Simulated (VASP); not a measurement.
Input of a VASP 6.6.1 run:

INCAR

```
SYSTEM = Sb
  ALGO = Normal
  DIPOL = 0.5 0.5 0.500
  EDIFF = 1E-6
  ENCUT = 400
  GGA = PE
  GGA_COMPAT = .FALSE.
  IDIPOL = 3
  ISIF = 2
  ISMEAR = 0
  IVDW = 13
  LASPH = .TRUE.
  LCHARG = .TRUE.
  LDIPOL = .TRUE.
  LELF = .TRUE.
  LREAL = .FALSE.
  LVACPOTAV = .TRUE.
  LVHAR = .TRUE.
  LWAVE = .FALSE.
  NBANDS = 12
  NELM = 120
  NELMDL = -8
  PREC = Accurate
  SIGMA = 0.03
```

KPOINTS

```
k-points
0
G
  12 12 1
  0 0 0
```

Contents of POSCAR:

```
Sb
1.0
    4.0800000000      0.0000000000      0.0000000000
   -2.0400000000      3.5333836474      0.0000000000
    0.0000000000      0.0000000000     15.6500000000
Sb
2
Direct
    0.3333330000      0.6666670000      0.4472843450
    0.6666670000      0.3333330000      0.5527156550
```

Potentials or basis: VASP PAW PBE potentials, release 64 (Sb).

The run is started by

```console
$ cat potpaw_PBE.64/Sb/POTCAR > POTCAR
$ mpirun -np 1 vasp_std > vasp.out
```

(1) What does it give for the largest force?

(2) Predict the dispersion energy per atom.

(3) Estimate the band gap on the k mesh.

Results:

(1) 0.034 eV/Å.

(2) -0.275 eV.

(3) 1.21 eV (least direct gap 1.62 eV).

Caveat: spin-orbit coupling is left out, which moves the levels of the heavy elements.

Run time: the PBE+D4 single point behind this (2 atoms in its input) needed 45 s of wall time on one MPI rank of Intel Xeon (Emerald Rapids). The host was shared with other jobs.
